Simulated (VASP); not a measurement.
# GaAs in VASP: notebook

Runs on GaAs. Level: PBE+D3(BJ). Tasks: relaxation of the atoms.

Program: VASP 6.6.1. These are calculated values, not measurements. Logs are shortened: lines on timing, memory, paths and dates and some standing lists are left out, and cuts for length are marked.

## 1. The cell of the first run

The cell holds a slab with vacuum, 2 atoms: a = 4.185 Å, b = 4.185 Å, c = 28.000 Å, α = 90.00°, β = 90.00°, γ = 120.00°.

## 2. Relaxation of the atoms, PBE+D3(BJ) (biaxial strain +0.040)

INCAR

```
SYSTEM = GaAs
ALGO = Normal ; DIPOL = 0.5 0.5 0.500
EDIFF = 1E-7 ; EDIFFG = -0.01
ENCUT = 450 ; GGA = PE
GGA_COMPAT = .False. ; IBRION = 2
IDIPOL = 3 ; ISIF = 2
ISMEAR = 0 ; IVDW = 12
LASPH = .True. ; LCHARG = .False.
LDIPOL = .True. ; LREAL = .False.
LWAVE = .False. ; NELM = 120
NELMDL = -8 ; NELMIN = 4
NSW = 60 ; PREC = Accurate
SIGMA = 0.02
```

KPOINTS

```
k-points
0
Gamma
  9 9 1
  0 0 0
```

POSCAR

```
GaAs
1.0
    4.1846528895      0.0000000000      0.0000000000
   -2.0923264447      3.6240157083      0.0000000000
    0.0000000000      0.0000000000     28.0000000000
Ga As
1 1
Direct
    0.3333333333      0.6666666667      0.5104910083
    0.6666666667      0.3333333333      0.4895089917
```

Potentials or basis: VASP PAW PBE potentials, release 64 (Ga_d, As).

Launch:

```bash
$ cat potpaw_PBE.64/Ga_d/POTCAR potpaw_PBE.64/As/POTCAR > POTCAR
$ mpirun -np 1 vasp_std > vasp.out
```

OUTCAR:

```text
SYSTEM = GaAs
   EDIFF = 1E-7
   EDIFFG = -0.01
   ENCUT = 450
   GGA = PE
   IBRION = 2
   ISIF = 2
   ISMEAR = 0
   IVDW = 12
   LASPH = .True.
   LREAL = .False.
   NELM = 120
   NELMDL = -8
   NELMIN = 4
   NSW = 60
   PREC = Accurate
 IVDW          = 12

 ion  position               nearest neighbor table
   1  0.333  0.667  0.510-   2 2.49   2 2.49   2 2.49
   2  0.667  0.333  0.490-   1 2.49   1 2.49   1 2.49

  LATTYP: Found a hexagonal cell.
 ALAT       =     4.1846528895
 C/A-ratio  =     6.6911165010

  Lattice vectors:

 A1 = (   4.1846528895,   0.0000000000,   0.0000000000)
 A2 = (  -2.0923264447,   3.6240157083,   0.0000000000)
 A3 = (   0.0000000000,   0.0000000000,  28.0000000000)

Analysis of symmetry for initial positions (statically):
=====================================================================
 Subroutine PRICEL returns:
 Original cell was already a primitive cell.

 Routine SETGRP: Setting up the symmetry group for a
 hexagonal supercell.

 Subroutine GETGRP returns: Found  6 space group operations
 (whereof  6 operations were pure point group operations)
 out of a pool of 24 trial point group operations.

The static configuration has the point symmetry C_3v.

Analysis of symmetry for dynamics (positions and initial velocities):
=====================================================================
 Subroutine PRICEL returns:
 Original cell was already a primitive cell.

 Routine SETGRP: Setting up the symmetry group for a
 hexagonal supercell.

 Subroutine GETGRP returns: Found  6 space group operations
 (whereof  6 operations were pure point group operations)
 out of a pool of 24 trial point group operations.

The dynamic configuration has the point symmetry C_3v.

 Subroutine INISYM returns: Found  6 space group operations
 (whereof  6 operations are pure point group operations),
 and found     1 'primitive' translations

----------------------------------------------------------------------------------------

                                     Primitive cell

  volume of cell :     424.6269

  direct lattice vectors                    reciprocal lattice vectors
     4.184652889  0.000000000  0.000000000     0.238968446  0.137968497  0.000000000
    -2.092326445  3.624015708  0.000000000     0.000000000  0.275936994  0.000000000
     0.000000000  0.000000000 28.000000000     0.000000000  0.000000000  0.035714286

  length of vectors
     4.184652889  4.184652889 28.000000000     0.275936994  0.275936994  0.035714286

  position of ions in fractional coordinates (direct lattice)
     0.333333333  0.666666667  0.510491008
     0.666666667  0.333333333  0.489508992

  ion indices of the primitive-cell ions
   primitive index   ion index
                 1           1
                 2           2

----------------------------------------------------------------------------------------

 KPOINTS: k-points

Automatic generation of k-mesh.
 Grid dimensions read from file:
 generate k-points for:    9    9    1

 Generating k-lattice:

  Cartesian coordinates                     Fractional coordinates (reciprocal lattice)
     0.026552050  0.015329833  0.000000000     0.111111111  0.000000000  0.000000000
     0.000000000  0.030659666  0.000000000     0.000000000  0.111111111  0.000000000
     0.000000000  0.000000000  0.035714286     0.000000000  0.000000000  1.000000000

  Length of vectors
     0.030659666  0.030659666  0.035714286

  Shift w.r.t. Gamma in fractional coordinates (k-lattice)
     0.000000000  0.000000000  0.000000000

 Subroutine IBZKPT returns following result:
 ===========================================

 Found     12 irreducible k-points:

 Following reciprocal coordinates:
            Coordinates               Weight
  0.000000  0.000000  0.000000      1.000000
  0.111111 -0.000000  0.000000      6.000000
  0.222222  0.000000  0.000000      6.000000
  0.333333  0.000000  0.000000      6.000000
  0.444444  0.000000  0.000000      6.000000
  0.111111  0.111111  0.000000      6.000000
  0.222222  0.111111  0.000000     12.000000
  0.333333  0.111111  0.000000     12.000000
  0.444444  0.111111  0.000000      6.000000
  0.222222  0.222222  0.000000      6.000000
  0.333333  0.222222  0.000000     12.000000
  0.333333  0.333333  0.000000      2.000000
   k-points           NKPTS =     12   k-points in BZ     NKDIM =     12   number of bands    NBANDS=     13
   number of dos      NEDOS =    301   number of ions     NIONS =      2
   total plane-waves  NPLWV = 176400
   dimension x,y,z NGX =    30 NGY =   30 NGZ =  196
   dimension x,y,z NGXF=    60 NGYF=   60 NGZF=  392
   ions per type =               1   1
   NGX,Y,Z   is equivalent  to a cutoff of  11.92, 11.92, 11.64 a.u.
   NGXF,Y,Z  is equivalent  to a cutoff of  23.84, 23.84, 23.27 a.u.
 SYSTEM =  GaAs
   PREC   = accura    normal or accurate (medium, high low for compatibility)
   ISTART =      0    job   : 0-new  1-cont  2-samecut
   ICHARG =      2    charge: 1-file 2-atom 10-const
   ISPIN  =      1    spin polarized calculation?
   LNONCOLLINEAR =      F non collinear calculations
   LSORBIT =      F    spin-orbit coupling
   LASPH  =      T    aspherical Exc in radial PAW
   ENCUT  =  450.0 eV  33.07 Ry    5.75 a.u.   7.24  7.24 48.43*2*pi/ulx,y,z
   NELM   =    120;   NELMIN=  4; NELMDL= -8     # of ELM steps
   EDIFF  = 0.1E-06   stopping-criterion for ELM
   LREAL  =      F    real-space projection
   EDIFFG = -.1E-01   stopping-criterion for IOM
   NSW    =     60    number of steps for IOM
   IBRION =      2    ionic relax: 0-MD 1-quasi-New 2-CG
   NFREE  =      1    steps in history (QN), initial steepest desc. (CG)
   ISIF   =      2    stress and relaxation
   ISYM   =      2    0-nonsym 1-usesym 2-fastsym
   POTIM  = 0.5000    time-step for ionic-motion
   TEBEG  =    0.0;   TEEND  =   0.0 temperature during run
   PSTRESS=    0.0 pullay stress
   NELECT =      18.0000    total number of electrons
   NUPDOWN=      -1.0000    fix difference up-down
   EMIN   =  10.00;   EMAX   =-10.00  energy-range for DOS
   EFERMI =   0.00;   METHOD = LEGACY
   ISMEAR =     0;   SIGMA  =   0.02  broadening in eV -4-tet -1-fermi 0-gaus
   EFERMI_NEDOS =   21; number of points for ismear=-14 and -15
   IALGO  =     38    algorithm
   IMIX   =      4    mixing-type and parameters
     AMIX     =   0.40;   BMIX     =  1.00
     AMIX_MAG =   1.60;   BMIX_MAG =  1.00
  volume/ion in A,a.u.               =     212.31      1432.76
  Fermi-wavevector in a.u.,A,eV,Ry     =   0.570816  1.078687  4.433206  0.325831
  Thomas-Fermi vector in A             =   1.611024
   LORBIT       =      0    0 simple, 1 ext, 2 COOP (PROOUT), +10 PAW based schemes
   GGA     = PE    functional components
   LHFCALC =     F    Hartree Fock is set to
   AEXX    =    0.0000 exact exchange contribution
   IVDW    =    12    specifies the selected vdW correction
   LEPSILON=     F    determine dielectric tensor
   LRPA    =     F    only Hartree local field effects (RPA)
 conjugate gradient relaxation of ions
 non-spin polarized calculation
 Gauss-broadening in eV      SIGMA  =   0.02
  energy-cutoff  :      450.00
  volume of cell :      424.63
 maximum number of plane-waves:      9235
 NGX is ok and might be reduce to    30
   NGX = 15   NGY = 15   NGZ = 97

 dipolmoment           0.000000      0.000000      0.000003 electrons x Angstroem

--------------------------------------- Ionic step        1  -------------------------------------------

 number of electron      18.0000015 magnetization

 Free energy of the ion-electron system (eV)
  ---------------------------------------------------
  ext. energy  EPLUGINS =         0.00000000
  ---------------------------------------------------
  free energy    TOTEN  =        -7.39953335 eV

  energy without entropy =       -7.39953335  energy(sigma->0) =       -7.39953335

------------------------ aborting loop because EDIFF is reached ----------------------------------------

 Edisp (eV)   -0.24250

 E8    (eV) :    -0.1153

  FORCE on cell =-STRESS in cart. coord.  units (eV):
  Direction    XX          YY          ZZ          XY          YZ          ZX
  --------------------------------------------------------------------------------------
  -------------------------------------------------------------------------------------
  Total      -2.19006    -2.19006    -0.11152    -0.00000     0.00000    -0.00000
  in kB      -8.26341    -8.26341    -0.42079    -0.00000     0.00000    -0.00000
  external pressure =       -5.65 kB  Pullay stress =        0.00 kB
[... 61 lines left out ...]
  energy  without entropy=       -7.6439786342  energy(sigma->0) =       -7.64397863

--------------------------------------- Ionic step        3  -------------------------------------------

 number of electron      18.0000007 magnetization

 dipolmoment           0.000000      0.000000     -0.054761 electrons x Angstroem

 Free energy of the ion-electron system (eV)
  ---------------------------------------------------
  ext. energy  EPLUGINS =         0.00000000
  ---------------------------------------------------
  free energy    TOTEN  =        -7.40360906 eV

  energy without entropy =       -7.40360906  energy(sigma->0) =       -7.40360906

 E-fermi :  -4.1392     XC(G=0):  -1.5336

 val. band max:       -4.2516120358   @ k =   0.3333   0.3333   0.0000
 cond. band min:      -3.8821178036   @ k =   0.0000   0.0000   0.0000
 fundamental gap:      0.3694942322
 Fermi energy:        -4.1391946714

 k-point     1 :       0.0000    0.0000    0.0000
  band No.  band energies     occupation
      1     -18.8369      2.00000
      2     -18.7493      2.00000
      3     -18.7493      2.00000
      4     -18.6928      2.00000
      5     -18.6928      2.00000
      6     -15.1171      2.00000
      7      -6.6133      2.00000
      8      -4.6294      2.00000
      9      -4.6294      2.00000
     10      -3.8821      0.00000
     11      -0.7660      0.00000
     12       0.4032      0.00000
     13       0.4032      0.00000
[... 161 lines left out ...]
 k-point    12 :       0.3333    0.3333    0.0000
  band No.  band energies     occupation
      1     -18.7877      2.00000
      2     -18.7872      2.00000
      3     -18.7514      2.00000
      4     -18.7082      2.00000
      5     -18.6700      2.00000
      6     -13.7194      2.00000
      7     -10.1097      2.00000
      8      -7.2430      2.00000
      9      -4.2516      2.00000
     10      -2.4649      0.00000
     11       1.1963      0.00000
     12       1.3777      0.00000
     13       2.3896      0.00000

------------------------ aborting loop because EDIFF is reached ----------------------------------------

 vacuum level on the upper side and lower side of the slab       (xc-potential included)        -0.418         0.228

 Edisp (eV)   -0.24274

 E8    (eV) :    -0.1154

  FORCE on cell =-STRESS in cart. coord.  units (eV):
  Direction    XX          YY          ZZ          XY          YZ          ZX
  --------------------------------------------------------------------------------------
  -------------------------------------------------------------------------------------
  Total      -2.11860    -2.11860    -0.03004    -0.00000     0.00000    -0.00000
  in kB      -7.99379    -7.99379    -0.11335    -0.00000     0.00000    -0.00000
  external pressure =       -5.37 kB  Pullay stress =        0.00 kB
[... 17 lines left out ...]
  FREE ENERGIE OF THE ION-ELECTRON SYSTEM (eV)
  ---------------------------------------------------
  free  energy   TOTEN  =        -7.6463525098 eV

  energy  without entropy=       -7.6463525098  energy(sigma->0) =       -7.64635251

 reached required accuracy - stopping structural energy minimisation

 vacuum level on the upper side and lower side of the slab         0.517         1.174
```

It took 2.6 min on 1 thread of Intel Xeon 6975P-C (Granite Rapids), shared host; peak memory 0.48 GiB.

Results:

| Property | Result |
| --- | --- |
| Free energy | -7.6464 eV |
| Energy gained by relaxing | 2.2 meV/atom |
| Ionic steps | 3 |
| Largest force after relaxing | 0.009 eV/Å |
| Band gap on the k mesh | 0.37 eV, indirect (least direct gap 0.75 eV) |
| Dispersion energy per atom | -0.121 eV |

Forces in eV/Å, atoms in the order of the input:
```
Ga   0.000  0.000 -0.009
As   0.000  0.000  0.009
```

Step by step:
```
step  energy change (eV)  largest force (eV/Å)  pressure (GPa)
   1              0.0000                0.1524           -0.56
   2             -0.0019                0.1113           -0.56
   3             -0.0043                0.0094           -0.54
```

Final structure:
```yaml
crystal:
  lattice:
    - [4.18465, 0.00000, 0.00000]
    - [-2.09233, 3.62402, 0.00000]
    - [0.00000, 0.00000, 28.00000]
  atoms:
    - { symbol: Ga, position: [0.33333, 0.66667, 0.50952] }
    - { symbol: As, position: [0.66667, 0.33333, 0.49048] }
```

Caveat: the cell differs from its parent crystal (biaxial strain +0.040).

## 3. Relaxation of the atoms, PBE+D3(BJ) (biaxial strain +0.070)

INCAR

```
  PREC = Accurate
  ENCUT = 450
  EDIFF = 1E-7
  ISMEAR = 0
  SIGMA = 0.02
  LREAL = F
  LASPH = T
  NELM = 120
  ALGO = Normal
  ISIF = 2
  LWAVE = F
  LCHARG = F
  LDIPOL = T
  IDIPOL = 3
  DIPOL = 0.5 0.5 0.500
  GGA = PE
  IVDW = 12
  IBRION = 2
  NSW = 60
  EDIFFG = -0.01
  GGA_COMPAT = F
  NELMIN = 4
  NELMDL = -8
```

KPOINTS

```
regular mesh
0
Gamma
  9 9 1
```

POSCAR

```
GaAs
1.0
    4.3053640305      0.0000000000      0.0000000000
   -2.1526820153      3.7285546230      0.0000000000
    0.0000000000      0.0000000000     28.0000000000
Ga As
1 1
Direct
    0.3333333333      0.6666666667      0.5104910083
    0.6666666667      0.3333333333      0.4895089917
```

Potentials or basis: VASP PAW PBE potentials, release 64 (Ga_d, As).

Launch:

```bash
$ cat potpaw_PBE.64/Ga_d/POTCAR potpaw_PBE.64/As/POTCAR > POTCAR
$ mpirun -np 1 vasp_std > vasp.out
```

OUTCAR:

```text
PREC = Accurate
   ENCUT = 450
   EDIFF = 1E-7
   ISMEAR = 0
   LREAL = F
   LASPH = T
   NELM = 120
   ISIF = 2
   GGA = PE
   IVDW = 12
   IBRION = 2
   NSW = 60
   EDIFFG = -0.01
   NELMIN = 4
   NELMDL = -8
 IVDW          = 12

 ion  position               nearest neighbor table
   1  0.333  0.667  0.510-   2 2.55   2 2.55   2 2.55
   2  0.667  0.333  0.490-   1 2.55   1 2.55   1 2.55

  LATTYP: Found a hexagonal cell.
 ALAT       =     4.3053640305
 C/A-ratio  =     6.5035151039

  Lattice vectors:

 A1 = (   4.3053640305,   0.0000000000,   0.0000000000)
 A2 = (  -2.1526820153,   3.7285546230,   0.0000000000)
 A3 = (   0.0000000000,   0.0000000000,  28.0000000000)

Analysis of symmetry for initial positions (statically):
[... 387 lines left out ...]
      3     -18.8701      2.00000
      4     -18.8178      2.00000
      5     -18.8178      2.00000
      6     -14.9842      2.00000
      7      -6.5787      2.00000
      8      -4.8471      2.00000
      9      -4.8471      2.00000
     10      -4.4657      2.00000
     11      -0.6988      0.00000
     12       0.1017      0.00000
     13       0.1017      0.00000
[... 164 lines left out ...]
      2     -18.8934      2.00000
      3     -18.8722      2.00000
      4     -18.8340      2.00000
      5     -18.7988      2.00000
      6     -13.7852      2.00000
      7     -10.0924      2.00000
      8      -7.1740      2.00000
      9      -4.2802      1.00000
     10      -2.4855      0.00000
     11       0.6591      0.00000
     12       1.1911      0.00000
     13       1.8004      0.00000

------------------------ aborting loop because EDIFF is reached ----------------------------------------

 vacuum level on the upper side and lower side of the slab       (xc-potential included)        -0.344         0.203

 Edisp (eV)   -0.22697

 E8    (eV) :    -0.1076

  FORCE on cell =-STRESS in cart. coord.  units (eV):
  Direction    XX          YY          ZZ          XY          YZ          ZX
  --------------------------------------------------------------------------------------
  -------------------------------------------------------------------------------------
  Total      -3.17275    -3.17275    -0.02224     0.00000     0.00000     0.00000
  in kB     -11.30936   -11.30936    -0.07928     0.00000     0.00000     0.00000
  external pressure =       -7.57 kB  Pullay stress =        0.00 kB
[... 17 lines left out ...]
  FREE ENERGIE OF THE ION-ELECTRON SYSTEM (eV)
  ---------------------------------------------------
  free  energy   TOTEN  =        -7.4951308137 eV

  energy  without entropy=       -7.4948522016  energy(sigma->0) =       -7.49499151

 reached required accuracy - stopping structural energy minimisation

 vacuum level on the upper side and lower side of the slab         0.548         1.104
```

CONTCAR:

```text
GaAs
   1.00000000000000
     4.3053640304999998    0.0000000000000000    0.0000000000000000
    -2.1526820152999999    3.7285546230000000    0.0000000000000000
     0.0000000000000000    0.0000000000000000   28.0000000000000000
  Ga              As
     1     1
Direct
     0.3333333332999970    0.6666666667000030    0.5084076868654936
     0.6666666667000030    0.3333333332999970    0.4915923131345062

  0.00000000E+00  0.00000000E+00  0.00000000E+00
  0.00000000E+00  0.00000000E+00  0.00000000E+00
```

It took 5.4 min on 1 thread of Intel Xeon 6975P-C (Granite Rapids), shared host; peak memory 0.48 GiB.

Results:

* Free energy: -7.4951 eV
* Energy gained by relaxing: 5.8 meV/atom
* Ionic steps: 6
* Band gap on the k mesh: zero (band 9 reaches -4.28 eV, above the bottom of band 10 at -4.47 eV)
* Dispersion energy per atom: -0.113 eV

The path:
```tsv
step	energy change (eV)	largest force (eV/Å)	pressure (GPa)
1	0.0000	0.2057	-0.82
2	-0.0035	0.1497	-0.81
3	-0.0096	0.0924	-0.77
4	-0.0080	0.1085	-0.75
5	-0.0115	0.0108	-0.76
6	-0.0116	0.0008	-0.76
```

Final structure:
```
Ga As
1.0
     4.30536    0.00000    0.00000
    -2.15268    3.72855    0.00000
     0.00000    0.00000   28.00000
Ga As
1 1
Cartesian
  0.0000 2.4857 14.2354
  2.1527 1.2429 13.7646
```

Levels at points of the mesh, in eV from the Fermi level:
| k point | band 7 | band 8 | band 9 | band 10 | band 11 | band 12 |
| --- | --- | --- | --- | --- | --- | --- |
| (0.00, 0.00, 0.00) | -2.30 | -0.57 | -0.57 | -0.19 | 3.58 | 4.38 |

Caveat: the cell differs from its parent crystal (biaxial strain +0.070).
